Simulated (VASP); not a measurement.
# CuSn (P6_3/mmc) in VASP: a series of runs, part 2 of 2

VASP 6.6.1. The steps go on from the part before.

### Step 4. Single point, LDA (18.06 Å³/atom)

This run uses another cell than the first one, of 18.06 Å³/atom.

INCAR reads:

```
PREC = Accurate ; ENCUT = 520
EDIFF = 1E-6 ; ISMEAR = -1
SIGMA = 0.15 ; LREAL = F
LASPH = T ; NELM = 60
ALGO = Fast ; ISIF = 2
LWAVE = F ; LCHARG = F
NBANDS = 33
```

KPOINTS reads:

```
Automatic mesh
0
Gamma
  12 12 8
```

POSCAR reads:

```
CuSn
1.0
    4.1015044647      0.0000000000      0.0000000000
   -2.0507522324      3.5520070602      0.0000000000
    0.0000000000      0.0000000000      4.9593547281
Cu Sn
2 2
Direct
    0.0000000000      0.0000000000      0.0000000000
    0.0000000000      0.0000000000      0.5000000000
    0.3333333333      0.6666666667      0.2500000000
    0.6666666667      0.3333333333      0.7500000000
```

Potentials or basis: VASP PAW LDA potentials, release 64 (Cu, Sn_d).

The run is started by

```
cat potpaw_LDA.64/Cu/POTCAR potpaw_LDA.64/Sn_d/POTCAR > POTCAR
mpirun -np 1 vasp_std > vasp.out
```

OUTCAR:

```text
PREC = Accurate
   ENCUT = 520
   EDIFF = 1E-6
   ISMEAR = -1
   LREAL = F
   LASPH = T
   NELM = 60
   ISIF = 2

 ion  position               nearest neighbor table
   1  0.000  0.000  0.000-   2 2.48   2 2.48   4 2.67   3 2.67   4 2.67   3 2.67   4 2.67   3 2.67

   2  0.000  0.000  0.500-   1 2.48   1 2.48   4 2.67   3 2.67   4 2.67   3 2.67   4 2.67   3 2.67

   3  0.333  0.667  0.250-   1 2.67   2 2.67   1 2.67   2 2.67   1 2.67   2 2.67   4 3.43   4 3.43
                             4 3.43   4 3.43   4 3.43   4 3.43
[... 1071 lines left out ...]
  --------------------------------------------------------------------------------------
  -------------------------------------------------------------------------------------
  Total       -0.9035150     -0.9035150     -0.8729991      0.0000000     -0.0000000      0.0000000
  in kB      -20.0356655    -20.0356655    -19.3589678      0.0000000     -0.0000000      0.0000000
  external PRESSURE =     -19.8100996 kB  Pullay stress =       0.0000000 kB

 VOLUME and BASIS-vectors are now :
 -----------------------------------------------------------------------------
  energy-cutoff  :      520.00
  volume of cell :       72.25
      direct lattice vectors                 reciprocal lattice vectors
     4.101504465  0.000000000  0.000000000     0.243812974  0.140765486  0.000000000
    -2.050752232  3.552007060  0.000000000     0.000000000  0.281530972  0.000000000
     0.000000000  0.000000000  4.959354728     0.000000000  0.000000000  0.201639135

 POSITION                                       TOTAL-FORCE (eV/Angst)
 -----------------------------------------------------------------------------------
      0.00000      0.00000      0.00000        -0.000000      0.000000     -0.000000
      0.00000      0.00000      2.47968        -0.000000      0.000000     -0.000000
     -0.00000      2.36800      1.23984         0.000000     -0.000000      0.000000
      2.05075      1.18400      3.71952        -0.000000      0.000000     -0.000000
 -----------------------------------------------------------------------------------
    total drift:                                0.000000     -0.000000      0.000000

  FREE ENERGIE OF THE ION-ELECTRON SYSTEM (eV)
  ---------------------------------------------------
  free  energy   TOTEN  =       -18.6638484102 eV

  energy  without entropy=      -18.5674311624  energy(sigma->0) =      -18.61563979
```

OSZICAR:

```text
N       E                     dE             d eps       ncg     rms          rms(c)
DAV:   1     0.461091064008E+03    0.46109E+03   -0.23766E+04  6390   0.262E+03
DAV:   2     0.430926459637E+02   -0.41800E+03   -0.40407E+03  6278   0.542E+02
DAV:   3    -0.189124389617E+02   -0.62005E+02   -0.60257E+02  7034   0.205E+02
DAV:   4    -0.212432381369E+02   -0.23308E+01   -0.23207E+01  7538   0.465E+01
DAV:   5    -0.213631012432E+02   -0.11986E+00   -0.11985E+00  9725   0.104E+01    0.151E+01
RMM:   6    -0.224957132035E+02   -0.11326E+01   -0.42484E+01  7533   0.689E+01    0.122E+01
RMM:   7    -0.187203697766E+02    0.37753E+01   -0.12172E+01  6897   0.400E+01    0.158E+00
RMM:   8    -0.186783907050E+02    0.41979E-01   -0.70108E-01  7518   0.101E+01    0.135E+00
RMM:   9    -0.186618282905E+02    0.16562E-01   -0.11515E-01  8621   0.328E+00    0.306E-01
RMM:  10    -0.186629805532E+02   -0.11523E-02   -0.31058E-02  8676   0.148E+00    0.775E-02
RMM:  11    -0.186638781781E+02   -0.89762E-03   -0.10391E-02  9868   0.676E-01    0.133E-01
RMM:  12    -0.186637955487E+02    0.82629E-04   -0.35690E-03  8741   0.586E-01    0.813E-02
RMM:  13    -0.186638027144E+02   -0.71657E-05   -0.12205E-03  8752   0.281E-01    0.243E-02
RMM:  14    -0.186638380778E+02   -0.35363E-04   -0.38118E-04  9511   0.112E-01    0.423E-02
RMM:  15    -0.186638516931E+02   -0.13615E-04   -0.75831E-05  8940   0.718E-02    0.393E-02
RMM:  16    -0.186638509355E+02    0.75765E-06   -0.27267E-05  9425   0.339E-02    0.329E-02
RMM:  17    -0.186638484474E+02    0.24881E-05   -0.91270E-06  6912   0.257E-02    0.291E-02
RMM:  18    -0.186638484102E+02    0.37155E-07   -0.42893E-06  5848   0.138E-02
   1 F= -.18663848E+02 E0= -.18615640E+02  d E =-.964172E-01
```

stdout:

```text
POSCAR found type information on POSCAR CuSn
 POSCAR found :  2 types and       4 ions
 scaLAPACK will be used
 LDA part: xc-table for (Slater(with rela. corr.)+CA(PZ))
 , standard interpolation
 POSCAR, INCAR and KPOINTS ok, starting setup
 FFT: planning ... GRIDC
 FFT: planning ... GRID_SOFT
 FFT: planning ... GRID
 WAVECAR not read
 entering main loop
```

It took 7.3 min on 1 thread of Oxide Virtual Turin-like, shared host; peak memory 0.27 GiB.

What came out:

* Free energy: -18.6638 eV
* Pressure: -2.0 GPa
* Band gap on the k mesh: zero (bands 25 and 26 overlap by 4.77 eV)

Caveat: spin-orbit coupling is left out, which moves the levels of the heavy elements.

### Step 5. Relaxation of shape and atoms at fixed volume, LDA (17.35 Å³/atom)

This run uses another cell than the first one, of 17.35 Å³/atom.

INCAR reads:

```
SYSTEM = CuSn
PREC = Accurate ; ENCUT = 600
EDIFF = 1E-6 ; ISMEAR = -1
SIGMA = 0.15 ; LREAL = .False.
LASPH = .True. ; NELM = 60
ALGO = Fast ; ISIF = 4
LWAVE = .False. ; LCHARG = .False.
GGA = CA ; IBRION = 2
NSW = 80 ; EDIFFG = -0.001
```

KPOINTS reads:

```
regular mesh
0
Gamma
  12 12 8
  0 0 0
```

POSCAR reads:

```
CuSn
1.0
    4.0466614336      0.0000000000      0.0000000000
   -2.0233307168      3.5045116020      0.0000000000
    0.0000000000      0.0000000000      4.8948987578
Cu Sn
2 2
Direct
    0.0000000000      0.0000000000      0.0000000000
    0.0000000000      0.0000000000      0.5000000000
    0.3333333333      0.6666666667      0.2500000000
    0.6666666667      0.3333333333      0.7500000000
```

Potentials or basis: VASP PAW LDA potentials, release 64 (Cu, Sn_d).

The run is started by

```
cat potpaw_LDA.64/Cu/POTCAR potpaw_LDA.64/Sn_d/POTCAR > POTCAR
mpirun -np 1 vasp_std > vasp.out
```

OUTCAR:

```text
SYSTEM = CuSn
   PREC = Accurate
   ENCUT = 600
   EDIFF = 1E-6
   ISMEAR = -1
   LREAL = .False.
   LASPH = .True.
   NELM = 60
   ISIF = 4
   GGA = CA
   IBRION = 2
   NSW = 80
   EDIFFG = -0.001

 ion  position               nearest neighbor table
   1  0.000  0.000  0.000-   2 2.45   2 2.45   4 2.64   3 2.64   3 2.64   4 2.64   4 2.64   3 2.64

   2  0.000  0.000  0.500-   1 2.45   1 2.45   4 2.64   3 2.64   3 2.64   4 2.64   4 2.64   3 2.64

   3  0.333  0.667  0.250-   1 2.64   2 2.64   1 2.64   2 2.64   1 2.64   2 2.64   4 3.38   4 3.38
                             4 3.38   4 3.38   4 3.38   4 3.38
   4  0.667  0.333  0.750-   1 2.64   2 2.64   1 2.64   2 2.64   1 2.64   2 2.64   3 3.38   3 3.38
                             3 3.38   3 3.38   3 3.38   3 3.38

  LATTYP: Found a hexagonal cell.
 ALAT       =     4.0466614336
 C/A-ratio  =     1.2096141074

  Lattice vectors:

 A1 = (   4.0466614336,   0.0000000000,   0.0000000000)
 A2 = (  -2.0233307168,   3.5045116020,   0.0000000000)
 A3 = (   0.0000000000,   0.0000000000,   4.8948987578)

Analysis of symmetry for initial positions (statically):
=====================================================================
 Subroutine PRICEL returns:
 Original cell was already a primitive cell.

 Routine SETGRP: Setting up the symmetry group for a
 hexagonal supercell.

 Subroutine GETGRP returns: Found 24 space group operations
 (whereof 12 operations were pure point group operations)
 out of a pool of 24 trial point group operations.

The static configuration has the point symmetry D_3d.
 The point group associated with its full space group is D_6h.

Analysis of symmetry for dynamics (positions and initial velocities):
=====================================================================
 Subroutine PRICEL returns:
 Original cell was already a primitive cell.

 Routine SETGRP: Setting up the symmetry group for a
 hexagonal supercell.

 Subroutine GETGRP returns: Found 24 space group operations
[... 130 lines left out ...]
  Fermi-wavevector in a.u.,A,eV,Ry     =   1.467491  2.773156 29.300555  2.153530
  Thomas-Fermi vector in A             =   2.583102
   LORBIT       =      0    0 simple, 1 ext, 2 COOP (PROOUT), +10 PAW based schemes
   GGA     = CA    functional components
   LHFCALC =     F    Hartree Fock is set to
   AEXX    =    0.0000 exact exchange contribution
   IVDW    =     0    specifies the selected vdW correction
   LEPSILON=     F    determine dielectric tensor
   LRPA    =     F    only Hartree local field effects (RPA)
 conjugate gradient relaxation of ions
 non-spin polarized calculation
 RMM-DIIS sequential band-by-band and
  energy-cutoff  :      600.00
  volume of cell :       69.42
 maximum number of plane-waves:      2336
   NGX = 17   NGY = 17   NGZ = 19

--------------------------------------- Ionic step        1  -------------------------------------------

 number of electron      50.0000034 magnetization

 Free energy of the ion-electron system (eV)
  ---------------------------------------------------
  ext. energy  EPLUGINS =         0.00000000
  ---------------------------------------------------
  free energy    TOTEN  =       -18.65640331 eV

  energy without entropy =      -18.56432288  energy(sigma->0) =      -18.61036309

------------------------ aborting loop because EDIFF is reached ----------------------------------------

  FORCE on cell =-STRESS in cart. coord.  units (eV):
  Direction    XX          YY          ZZ          XY          YZ          ZX
  --------------------------------------------------------------------------------------
  -------------------------------------------------------------------------------------
  Total        1.0146758      1.0146758      1.0781583     -0.0000000      0.0000000      0.0000000
  in kB       23.4190787     23.4190787     24.8842769     -0.0000000      0.0000000      0.0000000
  external PRESSURE =      23.9074781 kB  Pullay stress =       0.0000000 kB
[... 63 lines left out ...]
--------------------------------------- Ionic step        3  -------------------------------------------

 number of electron      50.0000035 magnetization

 Free energy of the ion-electron system (eV)
  ---------------------------------------------------
  ext. energy  EPLUGINS =         0.00000000
  ---------------------------------------------------
  free energy    TOTEN  =       -18.65642907 eV

  energy without entropy =      -18.56428720  energy(sigma->0) =      -18.61035813

 E-fermi :   9.1696     XC(G=0): -11.9230

 val. band max:        9.1683126174   @ k =   0.1667   0.1667   0.2500
 cond. band min:       9.2374805020   @ k =   0.2500   0.0000   0.2500
 fundamental gap:      0.0691678846
 Fermi energy:         9.1695914862

 k-point     1 :       0.0000    0.0000    0.0000
  band No.  band energies     occupation
      1     -12.2908      2.00000
      2     -12.2908      2.00000
      3     -12.2515      2.00000
      4     -12.2077      2.00000
      5     -12.2077      2.00000
      6     -12.2004      2.00000
[... 781 lines left out ...]
     29      13.5236      0.00000
     30      14.3772      0.00000

 [... further k-points ...]
[... 5 lines left out ...]
  --------------------------------------------------------------------------------------
  -------------------------------------------------------------------------------------
  Total        1.0852504      1.0852504      1.0856571      0.0000000      0.0000000      0.0000000
  in kB       25.0479659     25.0479659     25.0573526      0.0000000      0.0000000      0.0000000
  external PRESSURE =      25.0510948 kB  Pullay stress =       0.0000000 kB
[... 19 lines left out ...]
  FREE ENERGIE OF THE ION-ELECTRON SYSTEM (eV)
  ---------------------------------------------------
  free  energy   TOTEN  =       -18.6564290695 eV

  energy  without entropy=      -18.5642872002  energy(sigma->0) =      -18.61035813

 reached required accuracy - stopping structural energy minimisation
```

OSZICAR:

```text
N       E                     dE             d eps       ncg     rms          rms(c)
DAV:   1     0.475732921772E+03    0.47573E+03   -0.26468E+04  5804   0.319E+03
DAV:   2     0.441914712078E+02   -0.43154E+03   -0.42139E+03  5700   0.614E+02
[... 23 lines left out ...]
   2 F= -.18656425E+02 E0= -.18610365E+02  d E =-.218996E-04
       N       E                     dE             d eps       ncg     rms          rms(c)
DAV:   1    -0.186564617052E+02   -0.37329E-04   -0.11151E-03  6774   0.264E-01    0.365E-02
RMM:   2    -0.186564411693E+02    0.20536E-04   -0.38222E-05  7815   0.767E-02    0.223E-02
RMM:   3    -0.186564309164E+02    0.10253E-04   -0.23742E-05  5874   0.603E-02    0.115E-02
RMM:   4    -0.186564288351E+02    0.20813E-05   -0.97649E-06  4772   0.406E-02    0.959E-04
RMM:   5    -0.186564290695E+02   -0.23437E-06   -0.25902E-06  3899   0.119E-02
   3 F= -.18656429E+02 E0= -.18610358E+02  d E =-.257599E-04
```

It took 10 min on 1 thread of Oxide Virtual Turin-like, shared host; peak memory 0.29 GiB.

What came out:

* Free energy: -18.6564 eV
* Energy gained by relaxing: 0.0 meV/atom
* Ionic steps: 3
* Pressure after relaxing: 2.5 GPa
* Band gap on the k mesh: zero (bands 25 and 26 overlap by 4.96 eV)

Final structure:
```
Cu Sn
1.0
     4.04508    0.00000    0.00000
    -2.02254    3.50314    0.00000
     0.00000    0.00000    4.89872
Cu Sn
2 2
Cartesian
  0.0000 0.0000 0.0000
  0.0000 0.0000 2.4494
  0.0000 2.3354 1.2247
  2.0225 1.1677 3.6740
```

Levels at points of the mesh, in eV from the Fermi level:
```csv
k point,band 23,band 24,band 25,band 26,band 27,band 28
"(0.00, 0.00, 0.00)",-1.45,1.11,1.11,2.39,2.39,3.59
"(0.50, 0.00, 0.00)",-2.32,-1.91,-1.82,-0.94,0.96,3.17
"(0.00, 0.00, 0.50)",2.13,2.13,2.35,2.35,2.35,2.35
"(0.50, 0.00, 0.50)",-3.31,-3.31,0.23,0.23,1.82,1.82
```

Caveat: spin-orbit coupling is left out, which moves the levels of the heavy elements.

### Step 6. Overview

```csv
task,cell,cutoff (eV),second try,gap on the mesh (eV),pressure (GPa)
relaxation of cell and atoms,"relaxed from a = 4.120, b = 4.120, c = 4.982 Å, angles 90.0, 90.0, 120.0°, 4 atoms",590,timeout,none,0.0
single point,"a = 4.046, b = 4.046, c = 4.897 Å, angles 90.0, 90.0, 120.0°, 4 atoms",520,-,none,2.2
single point,"a = 4.102, b = 4.102, c = 4.959 Å, angles 90.0, 90.0, 120.0°, 4 atoms",520,-,none,-2.0
relaxation of shape and atoms at fixed volume,"relaxed from a = 4.047, b = 4.047, c = 4.895 Å, angles 90.0, 90.0, 120.0°, 4 atoms",600,-,none,2.5
```

Alike in all rows: level LDA; potentials or basis VASP PAW LDA potentials, release 64 (Cu, Sn_d); no spin polarisation; k mesh 12 × 12 × 8; smearing fermi-dirac 0.15 eV.

Caveats: spin-orbit coupling is left out, which moves the levels of the heavy elements.

Total energies depend on the potentials used, so only differences within one code and one set of settings carry meaning.

The gap in the log of VASP goes by the Fermi energy; the results here count the filled bands.